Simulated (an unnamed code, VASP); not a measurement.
## Two plane-wave programs on LuF4

```
Lu F
1.0
     4.22910    0.00000    0.00000
     0.00000    4.22910    0.00000
     0.00000    0.00000    4.22910
Lu F
1 4
Cartesian
  0.0000 0.0000 0.0000
  2.1146 2.1146 2.1146
  0.0000 2.1146 2.1146
  2.1146 0.0000 2.1146
  2.1146 2.1146 0.0000
```

Alike in both runs: task relaxation of cell and atoms; functional PBE; k mesh 4 × 4 × 4; occupations gaussian, width 0.1 eV; no spin polarisation.

```csv
,VASP,unnamed code
version,VASP 6.6.1,unnamed code
potentials or method,"VASP PAW PBE potentials, release 64 (Lu, F), cutoff 600 eV","scalar-relativistic, plane waves, PAW"
valence electrons in the cell,53,53
```

```tsv
	VASP	unnamed code	unnamed code less VASP
gap on the k mesh at the Fermi level, each at its own relaxed structure (eV)	none	none	-
relaxed volume (Å³/atom)	12.61	12.67	+0.059
relaxed cell length with the largest relative difference (Å)	3.980	3.986	+0.0062
```

A gap of «none» marks a metal or a gap that the smearing closes.

The k mesh is coarse, so the values compare programs but aren't converged. Neither program's run includes spin-orbit coupling. Noted on VASP's run: the volume moved by over 15 %.

How long it took:

- unnamed code: 16 s of wall time on 1 thread of an Arm Neoverse V1, started by `dft run input.yaml --threads 1 --pin off --max-ram 2048MiB --backend cpu --events-out ev --progress --plain --runs-dir out`.

Each run was timed once on a shared host, so it is rough. The unnamed code's time covers its whole relaxation, of 7 steps. The unnamed code was a development build.
